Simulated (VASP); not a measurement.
# InGaN (P-6m2) in VASP: a series of runs, part 2 of 4

VASP 6.6.1. The steps go on from the part before.

### Step 3. Single point, PBE, collinear spin, ferromagnetic start

This run uses another cell than the first one, of 19.45 Å³/atom.

Contents of INCAR:

```
PREC = Accurate ; ENCUT = 520
EDIFF = 1E-7 ; ISMEAR = 0
SIGMA = 0.1 ; LREAL = False
LASPH = True ; NELM = 150
ALGO = Normal ; ISIF = 2
LWAVE = False ; LCHARG = False
ISPIN = 2 ; MAGMOM = 0 0 1
LORBIT = 11 ; GGA = PE
NBANDS = 26
```

Contents of KPOINTS:

```
regular mesh
0
Gamma
  6 6 4
```

Contents of POSCAR:

```
InGaN
1.0
    4.2112452100      0.0000000000      0.0000000000
   -2.1056226000      3.6470453300      0.0000000000
    0.0000000000      0.0000000000      3.7989559000
In Ga N
1 1 1
Direct
    0.3333333300      0.6666666700      0.5000000000
    0.0000000000      0.0000000000      0.5000000000
    0.6666666700      0.3333333300      0.0000000000
```

Potentials or basis: VASP PAW PBE potentials, release 64 (In_d, Ga_d, N).

Launch:

```console
$ cat potpaw_PBE.64/In_d/POTCAR potpaw_PBE.64/Ga_d/POTCAR potpaw_PBE.64/N/POTCAR > POTCAR
$ mpirun -np 1 vasp_std > vasp.out
```

OUTCAR:

```text
PREC = Accurate
   ENCUT = 520
   EDIFF = 1E-7
   ISMEAR = 0
   LREAL = False
   LASPH = True
   NELM = 150
   ISIF = 2
   ISPIN = 2
   LORBIT = 11
   GGA = PE

 ion  position               nearest neighbor table
   1  0.333  0.667  0.500-   2 2.43   2 2.43   2 2.43
   2  0.000  0.000  0.500-   1 2.43   1 2.43   1 2.43
   3  0.667  0.333  0.000-

  LATTYP: Found a hexagonal cell.
 ALAT       =     4.2112452100
 C/A-ratio  =     0.9020980044

  Lattice vectors:

 A1 = (   4.2112452100,   0.0000000000,   0.0000000000)
 A2 = (  -2.1056226000,   3.6470453300,   0.0000000000)
 A3 = (   0.0000000000,   0.0000000000,   3.7989559000)

Analysis of symmetry for initial positions (statically):
=====================================================================
 Subroutine PRICEL returns:
 Original cell was already a primitive cell.

 Routine SETGRP: Setting up the symmetry group for a
 hexagonal supercell.

 Subroutine GETGRP returns: Found 12 space group operations
 (whereof 12 operations were pure point group operations)
 out of a pool of 24 trial point group operations.

The static configuration has the point symmetry D_3h.

Analysis of symmetry for dynamics (positions and initial velocities):
=====================================================================
 Subroutine PRICEL returns:
 Original cell was already a primitive cell.

 Routine SETGRP: Setting up the symmetry group for a
 hexagonal supercell.

 Subroutine GETGRP returns: Found 12 space group operations
 (whereof 12 operations were pure point group operations)
 out of a pool of 24 trial point group operations.

The dynamic configuration has the point symmetry D_3h.

Analysis of structural, dynamic, and magnetic symmetry:
=====================================================================
 Subroutine PRICEL returns:
 Original cell was already a primitive cell.

[... 148 lines left out ...]
  ext. energy  EPLUGINS =         0.00000000
  ---------------------------------------------------
  free energy    TOTEN  =        -8.80508673 eV

  energy without entropy =       -8.80053667  energy(sigma->0) =       -8.80281170

 E-fermi :   4.8264     XC(G=0): -10.1547

 val. band max:        4.8123278238   @ k =   0.0000   0.0000   0.5000
 cond. band min:       4.8330199776   @ k =   0.5000   0.0000   0.5000
 fundamental gap:      0.0206921538
 Fermi energy:         4.8263899232

 spin component 1

 k-point     1 :       0.0000    0.0000    0.0000
  band No.  band energies     occupation
      1     -10.5975      1.00000
      2     -10.4714      1.00000
      3     -10.4714      1.00000
      4     -10.3876      1.00000
      5     -10.3876      1.00000
      6      -9.9361      1.00000
[... 598 lines left out ...]
     25      20.1214      0.00000
     26      21.4354      0.00000
 Fermi energy:         4.8263899232

 spin component 2

 k-point     1 :       0.0000    0.0000    0.0000
  band No.  band energies     occupation
      1     -10.5997      1.00000
      2     -10.4703      1.00000
      3     -10.4703      1.00000
      4     -10.3911      1.00000
      5     -10.3911      1.00000
      6      -9.9386      1.00000
[... 598 lines left out ...]
     25      20.3258      0.00000
     26      21.5144      0.00000

------------------------ aborting loop because EDIFF is reached ----------------------------------------

  FORCE on cell =-STRESS in cart. coord.  units (eV):
  Direction    XX          YY          ZZ          XY          YZ          ZX
  --------------------------------------------------------------------------------------
  -------------------------------------------------------------------------------------
  Total        4.5147019      4.5147019     -3.5053867      0.0000000      0.0000000      0.0000000
  in kB      123.9720309    123.9720307    -96.2566128      0.0000002      0.0000000      0.0000000
  external PRESSURE =      50.5624829 kB  Pullay stress =       0.0000000 kB

 VOLUME and BASIS-vectors are now :
 -----------------------------------------------------------------------------
  energy-cutoff  :      520.00
  volume of cell :       58.35
      direct lattice vectors                 reciprocal lattice vectors
     4.211245210  0.000000000  0.000000000     0.237459457  0.137097281  0.000000000
    -2.105622600  3.647045330  0.000000000     0.000000000  0.274194563  0.000000000
     0.000000000  0.000000000  3.798955900     0.000000000  0.000000000  0.263230221

 POSITION                                       TOTAL-FORCE (eV/Angst)
 -----------------------------------------------------------------------------------
     -0.00000      2.43136      1.89948        -0.000000      0.000000      0.000000
      0.00000      0.00000      1.89948         0.000000     -0.000000      0.000000
      2.10562      1.21568      0.00000         0.000000      0.000000      0.000000
 -----------------------------------------------------------------------------------
    total drift:                               -0.000010      0.000006     -0.000000

  FREE ENERGIE OF THE ION-ELECTRON SYSTEM (eV)
  ---------------------------------------------------
  free  energy   TOTEN  =        -8.8050867349 eV

  energy  without entropy=       -8.8005366680  energy(sigma->0) =       -8.80281170

 total charge

# of ion       s       p       d       tot
------------------------------------------
    1        1.008   0.638   9.875  11.520
    2        1.081   0.626   9.964  11.671
    3        1.343   2.003   0.000   3.345
--------------------------------------------------
tot          3.431   3.267  19.839  26.536

 magnetization (x)

# of ion       s       p       d       tot
------------------------------------------
    1        0.047  -0.076   0.005  -0.025
    2        0.042  -0.075   0.003  -0.031
    3        0.015   0.751   0.000   0.766
--------------------------------------------------
tot          0.103   0.600   0.008   0.710
```

OSZICAR:

```text
N       E                     dE             d eps       ncg     rms          rms(c)
DAV:   1     0.255717013940E+03    0.25572E+03   -0.14514E+04  2250   0.185E+03
DAV:   2     0.225161387448E+02   -0.23320E+03   -0.21792E+03  2272   0.417E+02
DAV:   3    -0.887629750853E+01   -0.31392E+02   -0.30010E+02  2580   0.132E+02
DAV:   4    -0.100613357778E+02   -0.11850E+01   -0.11765E+01  2526   0.270E+01
DAV:   5    -0.101000549736E+02   -0.38719E-01   -0.38692E-01  3176   0.483E+00    0.777E+00
DAV:   6    -0.102170545749E+02   -0.11700E+00   -0.10259E+01  3516   0.299E+01    0.900E+00
DAV:   7    -0.878299595859E+01    0.14341E+01   -0.20241E+00  3118   0.984E+00    0.202E+00
DAV:   8    -0.879863998280E+01   -0.15644E-01   -0.38494E-01  2572   0.336E+00    0.720E-01
DAV:   9    -0.880482806272E+01   -0.61881E-02   -0.21008E-02  3002   0.943E-01    0.382E-01
DAV:  10    -0.880481186190E+01    0.16201E-04   -0.46852E-03  2838   0.580E-01    0.251E-01
DAV:  11    -0.880508613410E+01   -0.27427E-03   -0.12302E-03  2542   0.219E-01    0.101E-01
DAV:  12    -0.880507355986E+01    0.12574E-04   -0.21916E-04  2752   0.120E-01    0.347E-02
DAV:  13    -0.880508537396E+01   -0.11814E-04   -0.57224E-05  2736   0.464E-02    0.227E-02
DAV:  14    -0.880508559237E+01   -0.21841E-06   -0.39738E-06  2536   0.139E-02    0.114E-02
DAV:  15    -0.880508644519E+01   -0.85282E-06   -0.14095E-06  2078   0.780E-03    0.354E-03
DAV:  16    -0.880508667186E+01   -0.22667E-06   -0.18316E-07  2230   0.328E-03    0.780E-04
DAV:  17    -0.880508673491E+01   -0.63048E-07   -0.28952E-08  1288   0.146E-03
   1 F= -.88050867E+01 E0= -.88028117E+01  d E =-.455007E-02  mag=     0.9285
```

Run time: 41 s. Hardware: 1 thread of AMD EPYC 9R45 (Zen 5), shared host; peak memory 0.19 GiB.

What came out:

| Item | Value |
| --- | --- |
| Free energy | -8.8051 eV |
| Pressure | 5.1 GPa |
| Net moment | 0.93 μB per cell |
| Site moments | In -0.03; Ga -0.03; N +0.77 μB |
| Valence electrons inside the program's atomic spheres | In 11.52; Ga 11.67; N 3.35 |

Levels at points of the mesh, in eV from the Fermi level:
Spin up:
```tsv
k point	band 13	band 14	band 15	band 16	band 17	band 18	band 19	band 20
(0.00, 0.00, 0.00)	-2.11	-1.67	-1.67	1.30	1.30	2.64	3.57	6.24
(0.50, 0.00, 0.00)	-4.61	-2.79	-1.48	-0.35	1.62	3.70	3.75	6.69
(0.00, 0.00, 0.50)	-1.37	-1.37	-1.07	-0.87	2.05	2.05	4.23	6.05
(0.50, 0.00, 0.50)	-5.14	-3.30	-1.54	-0.81	0.01	1.94	3.02	5.95
```
Spin down:
| k point | band 11 | band 12 | band 13 | band 14 | band 15 | band 16 | band 17 | band 18 | band 19 | band 20 |
| --- | --- | --- | --- | --- | --- | --- | --- | --- | --- | --- |
| (0.00, 0.00, 0.00) | -12.23 | -7.50 | -0.98 | -0.45 | -0.45 | 1.18 | 1.18 | 2.55 | 4.07 | 6.12 |
| (0.50, 0.00, 0.00) | -11.54 | -7.36 | -4.59 | -2.20 | 0.08 | 0.91 | 2.35 | 3.57 | 3.71 | 6.67 |
| (0.00, 0.00, 0.50) | -11.49 | -8.44 | -1.06 | -0.01 | -0.01 | 0.61 | 1.94 | 1.94 | 4.22 | 5.95 |
| (0.50, 0.00, 0.50) | -11.15 | -6.16 | -4.99 | -2.75 | -0.26 | -0.11 | 0.26 | 1.82 | 3.83 | 6.32 |

Caveat: the k points lie up to 0.41 Å⁻¹ apart; spin-orbit coupling is left out, which moves the levels of the heavy elements.

(Continued in part 3 of 4.)
